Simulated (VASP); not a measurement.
# Si8HCO15 (a cell with a defect) in VASP: notebook

Aim: see how the results for Si8HCO15 (a cell with a defect) move with the level of theory and the settings. Levels: PBE, LDA. Tasks: single point.

Program: VASP 6.6.1. These are calculated values, not measurements. Logs are shortened: lines on timing, memory, paths and dates and some standing lists are left out, and cuts for length are marked.

**1. The cell of the first run**

The cell holds a defect, 25 atoms: a = 8.726 Å, b = 8.726 Å, c = 7.186 Å, α = 65.69°, β = 65.69°, γ = 48.63°.

**2. Single point, PBE**

The input, INCAR:

```
PREC = Accurate ; ENCUT = 520
EDIFF = 1E-6 ; ISMEAR = -1
SIGMA = 0.01 ; LREAL = F
LASPH = T ; NELM = 120
ALGO = Normal ; ISIF = 2
LWAVE = F ; LCHARG = T
GGA = PE ; LELF = T
LVHAR = T ; NELECT = 128.0
NBANDS = 82 ; GGA_COMPAT = F
```

The input, KPOINTS:

```
regular mesh
0
Gamma
  1 1 1
```

The input, POSCAR:

```
Si8HCO15
1.0
    0.0000000000      5.0813926894      7.0944098913
    5.0813926894      0.0000000000      7.0944098913
    5.0813926894      5.0813926894      0.0000000000
Si O C H
8 15 1 1
Direct
    0.2324826146      0.2594067982      0.4745632684
    0.7326089527      0.7627202632      0.9605552627
    0.0761036787      0.6700561525      0.1279822370
    0.5819371505      0.1660739724      0.6282733388
    0.4138297003      0.8337231483      0.3861664240
    0.9048015136      0.3291449718      0.9006621743
    0.0001086394      0.0012198268      0.3014496589
    0.5127403808      0.4797846425      0.8011915933
    0.0538585336      0.2638800023      0.6773169968
    0.5254102873      0.8145868603      0.1371693274
    0.5130634219      0.2876025518      0.7992186213
    1.0029260526      0.8302549429      0.2583062086
    0.3822330833      0.2773365680      0.5316175720
    0.8844348816      0.7745781486      1.0227678858
    0.1816749231      0.8885382195      0.4230210591
    0.6932595780      0.3528555585      0.9425171285
    0.0371093664      0.1415176210      0.0793460354
    0.3624082348      0.0551427297      0.3843610337
    0.8672054807      0.5335077286      0.9126539232
    0.2827996768      0.6235254747      0.9509299958
    0.7724564727      0.1541861591      0.4380052098
    0.1141022473      0.4598235270      0.2951286703
    0.6646629449      0.9264238491      0.7432102595
    0.5697726423      0.6144818222      0.5585554207
    0.7365962910      0.5339637144      0.4924926573
```

Potentials or basis: VASP PAW PBE potentials, release 64 (Si, O, C, H).

Run with:

```sh
> cat potpaw_PBE.64/Si/POTCAR potpaw_PBE.64/O/POTCAR potpaw_PBE.64/C/POTCAR potpaw_PBE.64/H/POTCAR > POTCAR
> mpirun -np 1 vasp_gam > vasp.out
```

OUTCAR:

```text
PREC = Accurate
   ENCUT = 520
   EDIFF = 1E-6
   ISMEAR = -1
   LREAL = F
   LASPH = T
   NELM = 120
   ISIF = 2
   GGA = PE
   NELECT = 128.0

 ion  position               nearest neighbor table
   1  0.232  0.259  0.475-  18 1.60  22 1.62   9 1.63  13 1.63   3 3.15
   2  0.733  0.763  0.961-  10 1.61  19 1.62  23 1.62  14 1.63   4 3.06   5 3.12
   3  0.076  0.670  0.128-  20 1.61  22 1.62  12 1.63  14 1.63   1 3.15
   4  0.582  0.166  0.628-  11 1.62  23 1.63  21 1.63  13 1.63   2 3.06   8 3.07   7 3.11
   5  0.414  0.834  0.386-  18 1.67  10 1.67  15 1.67  24 1.74   7 3.11   2 3.12
   6  0.905  0.329  0.901-  19 1.62  16 1.62   9 1.63  17 1.63   7 3.04   8 3.04
   7  0.000  0.001  0.301-  15 1.62  17 1.62  12 1.63  21 1.63   6 3.04   5 3.11   4 3.11
   8  0.513  0.480  0.801-  20 1.66  16 1.68  11 1.68  24 1.74   6 3.04   4 3.07
   9  0.054  0.264  0.677-   6 1.63   1 1.63
  10  0.525  0.815  0.137-   2 1.61   5 1.67
  11  0.513  0.288  0.799-   4 1.62   8 1.68
  12  0.003  0.830  0.258-   3 1.63   7 1.63
  13  0.382  0.277  0.532-   1 1.63   4 1.63
  14  0.884  0.775  0.023-   3 1.63   2 1.63
  15  0.182  0.889  0.423-   7 1.62   5 1.67
  16  0.693  0.353  0.943-   6 1.62   8 1.68
  17  0.037  0.142  0.079-   7 1.62   6 1.63
  18  0.362  0.055  0.384-   1 1.60   5 1.67
  19  0.867  0.534  0.913-   6 1.62   2 1.62
  20  0.283  0.624  0.951-   3 1.61   8 1.66
  21  0.772  0.154  0.438-   7 1.63   4 1.63
  22  0.114  0.460  0.295-   3 1.62   1 1.62
  23  0.665  0.926  0.743-   2 1.62   4 1.63
  24  0.570  0.614  0.559-  25 1.09   8 1.74   5 1.74
  25  0.737  0.534  0.492-  24 1.09

  LATTYP: Found a body centered tetragonal cell.
 ALAT       =     7.1861744571
 C/A-ratio  =     1.9744608021

  Lattice vectors:

 A1 = (  -5.0813926894,   0.0000000000,   7.0944098913)
 A2 = (   5.0813926894,   0.0000000000,   7.0944098913)
 A3 = (   0.0000000000,   5.0813926894,  -7.0944098913)

Analysis of symmetry for initial positions (statically):
=====================================================================
 Subroutine PRICEL returns:
 Original cell was already a primitive cell.

 Routine SETGRP: Setting up the symmetry group for a
 body centered tetragonal supercell.

 Subroutine GETGRP returns: Found  1 space group operations
 (whereof  1 operations were pure point group operations)
 out of a pool of 16 trial point group operations.

The static configuration has the point symmetry C_1 .

Analysis of symmetry for dynamics (positions and initial velocities):
=====================================================================
 Subroutine PRICEL returns:
 Original cell was already a primitive cell.

 Routine SETGRP: Setting up the symmetry group for a
 body centered tetragonal supercell.

 Subroutine GETGRP returns: Found  1 space group operations
 (whereof  1 operations were pure point group operations)
 out of a pool of 16 trial point group operations.

The dynamic configuration has the point symmetry C_1 .

 Subroutine INISYM returns: Found  1 space group operations
 (whereof  1 operations are pure point group operations),
 and found     1 'primitive' translations

----------------------------------------------------------------------------------------

                                     Primitive cell

  volume of cell :     366.3632

  direct lattice vectors                    reciprocal lattice vectors
     0.000000000  5.081392689  7.094409891    -0.098398221  0.098398221  0.070478025
     5.081392689  0.000000000  7.094409891     0.098398221 -0.098398221  0.070478025
     5.081392689  5.081392689  0.000000000     0.098398221  0.098398221 -0.070478025

  length of vectors
     8.726465686  8.726465686  7.186174457     0.155985806  0.155985806  0.155985806

  position of ions in fractional coordinates (direct lattice)
     0.232482615  0.259406798  0.474563268
     0.732608953  0.762720263  0.960555263
     0.076103679  0.670056153  0.127982237
     0.581937151  0.166073972  0.628273339
     0.413829700  0.833723148  0.386166424
     0.904801514  0.329144972  0.900662174
[... 17 lines left out ...]
     0.569772642  0.614481822  0.558555421
     0.736596291  0.533963714  0.492492657

  ion indices of the primitive-cell ions
   primitive index   ion index
                 1           1
                 2           2
                 3           3
                 4           4
                 5           5
                 6           6
[... 17 lines left out ...]
                24          24
                25          25

----------------------------------------------------------------------------------------

 KPOINTS: regular mesh

Automatic generation of k-mesh.
 Grid dimensions read from file:
 generate k-points for:    1    1    1

 Generating k-lattice:

  Cartesian coordinates                     Fractional coordinates (reciprocal lattice)
    -0.098398221  0.098398221  0.070478025     1.000000000  0.000000000  0.000000000
[... 24 lines left out ...]
   NGXF,Y,Z  is equivalent  to a cutoff of  26.67, 26.67, 24.98 a.u.
 SYSTEM =  unknown system
   PREC   = accura    normal or accurate (medium, high low for compatibility)
   ISTART =      0    job   : 0-new  1-cont  2-samecut
   ICHARG =      2    charge: 1-file 2-atom 10-const
   ISPIN  =      1    spin polarized calculation?
   LNONCOLLINEAR =      F non collinear calculations
   LSORBIT =      F    spin-orbit coupling
   LASPH  =      T    aspherical Exc in radial PAW
   ENCUT  =  520.0 eV  38.22 Ry    6.18 a.u.  16.23 16.23 13.36*2*pi/ulx,y,z
   NELM   =    120;   NELMIN=  2; NELMDL= -5     # of ELM steps
   EDIFF  = 0.1E-05   stopping-criterion for ELM
   LREAL  =      F    real-space projection
   EDIFFG = 0.1E-04   stopping-criterion for IOM
   NSW    =      0    number of steps for IOM
   IBRION =     -1    ionic relax: 0-MD 1-quasi-New 2-CG
   NFREE  =      0    steps in history (QN), initial steepest desc. (CG)
   ISIF   =      2    stress and relaxation
   ISYM   =      2    0-nonsym 1-usesym 2-fastsym
   POTIM  = 0.5000    time-step for ionic-motion
   TEBEG  =    0.0;   TEEND  =   0.0 temperature during run
   PSTRESS=    0.0 pullay stress
   NELECT =     128.0000    total number of electrons
   NUPDOWN=      -1.0000    fix difference up-down
   EMIN   =  10.00;   EMAX   =-10.00  energy-range for DOS
   EFERMI =   0.00;   METHOD = LEGACY
   ISMEAR =    -1;   SIGMA  =   0.01  broadening in eV -4-tet -1-fermi 0-gaus
   EFERMI_NEDOS =   21; number of points for ismear=-14 and -15
   IALGO  =     38    algorithm
   IMIX   =      4    mixing-type and parameters
     AMIX     =   0.40;   BMIX     =  1.00
     AMIX_MAG =   1.60;   BMIX_MAG =  1.00
  volume/ion in A,a.u.               =      14.65        98.89
  Fermi-wavevector in a.u.,A,eV,Ry     =   1.153031  2.178912 18.088672  1.329480
  Thomas-Fermi vector in A             =   2.289678
   LORBIT       =      0    0 simple, 1 ext, 2 COOP (PROOUT), +10 PAW based schemes
   GGA     = PE    functional components
   LHFCALC =     F    Hartree Fock is set to
   AEXX    =    0.0000 exact exchange contribution
   IVDW    =     0    specifies the selected vdW correction
   LEPSILON=     F    determine dielectric tensor
   LRPA    =     F    only Hartree local field effects (RPA)
 non-spin polarized calculation
  energy-cutoff  :      520.00
  volume of cell :      366.36
 maximum number of plane-waves:      4932
 NGX is ok and might be reduce to    70

 number of electron     127.9999994 magnetization

 Free energy of the ion-electron system (eV)
  ---------------------------------------------------
  ext. energy  EPLUGINS =         0.00000000
  ---------------------------------------------------
  free energy    TOTEN  =      -188.88417800 eV

  energy without entropy =     -188.88417800  energy(sigma->0) =     -188.88417800

 E-fermi :   3.0904     XC(G=0):  -8.2817

 val. band max:        2.8193190815   @ k =   0.0000   0.0000   0.0000
 cond. band min:       5.4120643553   @ k =   0.0000   0.0000   0.0000
 fundamental gap:      2.5927452738
 Fermi energy:         3.0904171023

 k-point     1 :       0.0000    0.0000    0.0000
  band No.  band energies     occupation
      1     -19.5278      2.00000
      2     -18.7535      2.00000
      3     -18.7336      2.00000
      4     -18.7210      2.00000
      5     -18.7002      2.00000
      6     -18.3182      2.00000
[... 68 lines left out ...]
     75       9.2115      0.00000
     76       9.2550      0.00000
 [bands above 76 left out]

------------------------ aborting loop because EDIFF is reached ----------------------------------------

  FORCE on cell =-STRESS in cart. coord.  units (eV):
  Direction    XX          YY          ZZ          XY          YZ          ZX
  --------------------------------------------------------------------------------------
  -------------------------------------------------------------------------------------
  Total        7.1964498      9.1585586      9.2957235     -0.7353842     -4.0783068      1.1127251
  in kB       31.4714745     40.0521582     40.6520069     -3.2159779    -17.8352290      4.8661632
  external PRESSURE =      37.3918798 kB  Pullay stress =       0.0000000 kB

 VOLUME and BASIS-vectors are now :
 -----------------------------------------------------------------------------
  energy-cutoff  :      520.00
  volume of cell :      366.36
      direct lattice vectors                 reciprocal lattice vectors
     0.000000000  5.081392689  7.094409891    -0.098398221  0.098398221  0.070478025
     5.081392689  0.000000000  7.094409891     0.098398221 -0.098398221  0.070478025
     5.081392689  5.081392689  0.000000000     0.098398221  0.098398221 -0.070478025

 POSITION                                       TOTAL-FORCE (eV/Angst)
 -----------------------------------------------------------------------------------
      3.72959      3.59278      3.48967         0.001102     -0.024647     -0.006274
      8.75664      8.60363     10.60848        -0.020598      0.007155      0.003152
      4.05515      1.03704      5.29356         0.014390     -0.033079     -0.001406
      4.03639      6.14955      5.30670         0.005004     -0.039168      0.014878
      6.19874      4.06509      8.85065        -0.033508      0.111621     -0.042630
      6.24913      9.17427      8.75412        -0.012051      0.018115      0.025976
[... 17 lines left out ...]
      5.96066      5.73348      8.40159         0.024328     -0.051671     -0.039389
      5.21583      6.24548      9.01387        -0.014431      0.007204      0.012533
 -----------------------------------------------------------------------------------
    total drift:                                0.000876      0.000355     -0.000247

  FREE ENERGIE OF THE ION-ELECTRON SYSTEM (eV)
  ---------------------------------------------------
  free  energy   TOTEN  =      -188.8841780025 eV

  energy  without entropy=     -188.8841780025  energy(sigma->0) =     -188.88417800
```

Wall time 96 s (1 thread of Intel Xeon 8481C, shared host); peak memory 0.58 GiB.

Results:

* Free energy: -188.8842 eV
* Largest force: 0.124 eV/Å

Forces in eV/Å, atoms in the order of the input:
```
Si   0.001 -0.025 -0.006
Si  -0.021  0.007  0.003
Si   0.014 -0.033 -0.001
Si   0.005 -0.039  0.015
Si  -0.034  0.112 -0.043
Si  -0.012  0.018  0.026
Si   0.008  0.010 -0.013
Si   0.007 -0.048  0.057
O    0.003  0.007  0.013
O    0.016 -0.008  0.023
O    0.014  0.015  0.005
O   -0.001  0.007  0.018
O    0.002  0.020 -0.008
O    0.006  0.009 -0.001
O    0.020 -0.019  0.005
O    0.007 -0.008 -0.024
O    0.004 -0.019 -0.013
O    0.001 -0.002  0.005
O    0.003  0.001  0.005
O   -0.020 -0.002 -0.013
O   -0.028  0.000 -0.015
O   -0.007  0.029 -0.008
O    0.003  0.013 -0.002
C    0.024 -0.052 -0.039
H   -0.014  0.007  0.013
```

Caveat: the k points lie up to 0.98 Å⁻¹ apart, too coarse for converged energies, forces and pressures; the cell carries a net charge on a neutralising background, which shifts energy and pressure; the cell is charged against a uniform background, so pressure and absolute levels hang on convention.

**3. Single point, LDA**

The input, INCAR:

```
SYSTEM = Si8HCO15
PREC = Accurate
ENCUT = 520
EDIFF = 1E-6
ISMEAR = -1
SIGMA = 0.01
LREAL = .False.
LASPH = .True.
NELM = 120
ALGO = Normal
ISIF = 2
LWAVE = .False.
LCHARG = .True.
GGA = CA
LELF = .True.
LVHAR = .True.
NELECT = 126.0
NBANDS = 82
GGA_COMPAT = .False.
```

The input, KPOINTS:

```
Automatic mesh
0
Gamma
  1 1 1
  0.25 0.25 0.25
```

The input, POSCAR:

```
Si8HCO15
1.0
    0.0000000000      5.0813926894      7.0944098913
    5.0813926894      0.0000000000      7.0944098913
    5.0813926894      5.0813926894      0.0000000000
Si O C H
8 15 1 1
Direct
    0.2445100028      0.2509144800      0.4601613240
    0.7560319154      0.7368311677      0.9566989030
    0.0788540521      0.6648640787      0.1269459160
    0.5851431335      0.1528796359      0.6266674690
    0.4037108359      0.8475569624      0.3584394264
    0.9233022407      0.3163095711      0.8818373292
   -0.0034397835     -0.0036231562      0.2924224424
    0.5108264727      0.4660862677      0.8128001274
    0.1134640500      0.2126865573      0.6897945116
    0.6103247934      0.7213865550      0.1891865997
    0.4753479044      0.3456295706      0.7342209532
    0.9690465373      0.8670078025      0.2146440512
    0.4393731414      0.2256886069      0.4792730209
    0.9444686105      0.7210063681      0.9768303071
    0.2188590619      0.8425734854      0.3685095788
    0.7337333037      0.3193210918      0.8788556828
   -0.0017043346      0.1793689287      0.1015665314
    0.3323430668      0.0777029561      0.3364268617
    0.8430904535      0.5528132258      0.8517395656
    0.3146892334      0.5931144898      0.9897909181
    0.8112960157      0.0953944452      0.4879486144
    0.0947508723      0.4783293948      0.3234075174
    0.6072804112      0.9552064557      0.8101443439
    0.5049934596      0.6884288807      0.6073945272
    0.5748427588      0.7392782956      0.6437708830
```

Potentials or basis: VASP PAW LDA potentials, release 64 (Si, O, C, H).

Run with:

```sh
> cat potpaw_LDA.64/Si/POTCAR potpaw_LDA.64/O/POTCAR potpaw_LDA.64/C/POTCAR potpaw_LDA.64/H/POTCAR > POTCAR
> mpirun -np 1 vasp_std > vasp.out
```

Wall time 4.2 min (1 thread of Intel Xeon 8481C, shared host); peak memory 0.47 GiB.

The run converged. Its results:

| Quantity | Value |
| --- | --- |
| Free energy | -209.6586 eV |
| Largest force | 0.487 eV/Å |

Forces in eV/Å, atoms in the order of the input:
```
Si  -0.063 -0.065  0.025
Si  -0.027 -0.031  0.005
Si   0.043 -0.005 -0.026
Si   0.056 -0.039  0.023
Si  -0.012 -0.008 -0.018
Si  -0.031  0.013 -0.015
Si   0.024  0.028  0.000
Si   0.006 -0.016 -0.068
O    0.174 -0.160  0.200
O    0.126 -0.195  0.215
O   -0.190  0.209  0.161
O   -0.137  0.208  0.191
O    0.130  0.144 -0.258
O    0.152  0.129 -0.249
O    0.122 -0.217  0.290
O    0.130 -0.132  0.284
O   -0.131 -0.181 -0.295
O    0.154  0.205 -0.181
O    0.136  0.154 -0.174
O   -0.161 -0.136 -0.192
O   -0.178 -0.166 -0.206
O   -0.177  0.154  0.242
O   -0.107  0.171  0.218
C   -0.155 -0.239 -0.395
H    0.116  0.176  0.223
```

Levels at points of the mesh, in eV from the Fermi level:
```
           k point  band 59  band 60  band 61  band 62  band 63  band 64  band 65  band 66  band 67  band 68
(0.25, 0.25, 0.25)    -0.66    -0.53    -0.47    -0.38    -0.26     0.77     5.78     7.70     7.96     8.08
```

Caveat: the cell carries a net charge on a neutralising background, which shifts energy and pressure; the cell is charged against a uniform background, so pressure and absolute levels hang on convention.

**4. Single point, PBE**

The input, INCAR:

```
PREC     = Accurate       # precision mode
ENCUT    = 520            # plane-wave cutoff, eV
EDIFF    = 1E-6           # SCF threshold, eV
ISMEAR   = 0              # smearing method
SIGMA    = 0.01           # smearing width, eV
LREAL    = False          # projectors in reciprocal space
LASPH    = True           # aspherical terms in the spheres
NELM     = 120            # most SCF steps
ALGO     = Normal         # electronic algorithm
ISIF     = 2              # what is computed and relaxed
LWAVE    = False          # write WAVECAR
LCHARG   = False          # write CHGCAR
GGA      = PE             # functional
NBANDS   = 82             # bands
NELECT   = 128.0        
GGA_COMPAT= False
```

KPOINTS is that of step 3.

The input, POSCAR:

```
Si8HCO15
1.0
    0.0000000000      5.0813926900      7.0944098900
    5.0813926900      0.0000000000      7.0944098900
    5.0813926900      5.0813926900      0.0000000000
Si O C H
8 15 1 1
Direct
    0.2324826146      0.2594067982      0.4745632684
    0.7326089527      0.7627202632      0.9605552627
    0.0761036787      0.6700561525      0.1279822370
    0.5819371505      0.1660739724      0.6282733388
    0.4138297003      0.8337231483      0.3861664240
    0.9048015136      0.3291449718      0.9006621743
    0.0001086394      0.0012198268      0.3014496589
    0.5127403808      0.4797846425      0.8011915933
    0.0538585336      0.2638800023      0.6773169968
    0.5254102873      0.8145868603      0.1371693274
    0.5130634219      0.2876025518      0.7992186213
    1.0029260526      0.8302549429      0.2583062086
    0.3822330833      0.2773365680      0.5316175720
    0.8844348816      0.7745781486      1.0227678858
    0.1816749231      0.8885382195      0.4230210591
    0.6932595780      0.3528555585      0.9425171285
    0.0371093664      0.1415176210      0.0793460354
    0.3624082348      0.0551427297      0.3843610337
    0.8672054807      0.5335077286      0.9126539232
    0.2827996768      0.6235254747      0.9509299958
    0.7724564727      0.1541861591      0.4380052098
    0.1141022473      0.4598235270      0.2951286703
    0.6646629449      0.9264238491      0.7432102595
    0.5697726423      0.6144818222      0.5585554207
    0.7365962910      0.5339637144      0.4924926573
```

Potentials or basis: VASP PAW PBE potentials, release 64 (Si, O, C, H).

Run with:

```sh
> cat potpaw_PBE.64/Si/POTCAR potpaw_PBE.64/O/POTCAR potpaw_PBE.64/C/POTCAR potpaw_PBE.64/H/POTCAR > POTCAR
> mpirun -np 1 vasp_std > vasp.out
```

Wall time 5.2 min (1 thread of Intel Xeon 8481C, shared host); peak memory 0.64 GiB.

The run converged. Its results:

```
Free energy   : -188.9776 eV
Largest force : 0.085 eV/Å
```

Forces in eV/Å, atoms in the order of the input:
```
Si   0.005 -0.020 -0.005
Si  -0.028  0.015  0.009
Si   0.021 -0.026 -0.004
Si  -0.004 -0.027  0.008
Si  -0.020  0.076 -0.033
Si  -0.012  0.021  0.024
Si   0.009  0.009 -0.017
Si   0.011 -0.044  0.043
O    0.005  0.018  0.017
O    0.028  0.006  0.005
O    0.021  0.005  0.012
O    0.002  0.003  0.012
O   -0.010 -0.001 -0.016
O   -0.007 -0.009 -0.016
O    0.014 -0.003  0.019
O    0.004 -0.003 -0.022
O    0.003 -0.011 -0.011
O   -0.023 -0.007 -0.011
O   -0.001 -0.008 -0.001
O   -0.027  0.012  0.001
O   -0.026  0.009 -0.016
O    0.012 -0.002  0.005
O    0.014 -0.003  0.011
C    0.036 -0.032 -0.049
H   -0.029  0.023  0.035
```

Levels at points of the mesh, in eV from the Fermi level:
| k point | band 60 | band 61 | band 62 | band 63 | band 64 | band 65 | band 66 | band 67 | band 68 | band 69 |
| --- | --- | --- | --- | --- | --- | --- | --- | --- | --- | --- |
| (0.25, 0.25, 0.25) | -3.42 | -3.36 | -3.23 | -2.94 | -0.08 | 2.98 | 4.97 | 5.17 | 5.33 | 5.50 |

Caveat: the cell carries a net charge on a neutralising background, which shifts energy and pressure; the cell is charged against a uniform background, so pressure and absolute levels hang on convention.
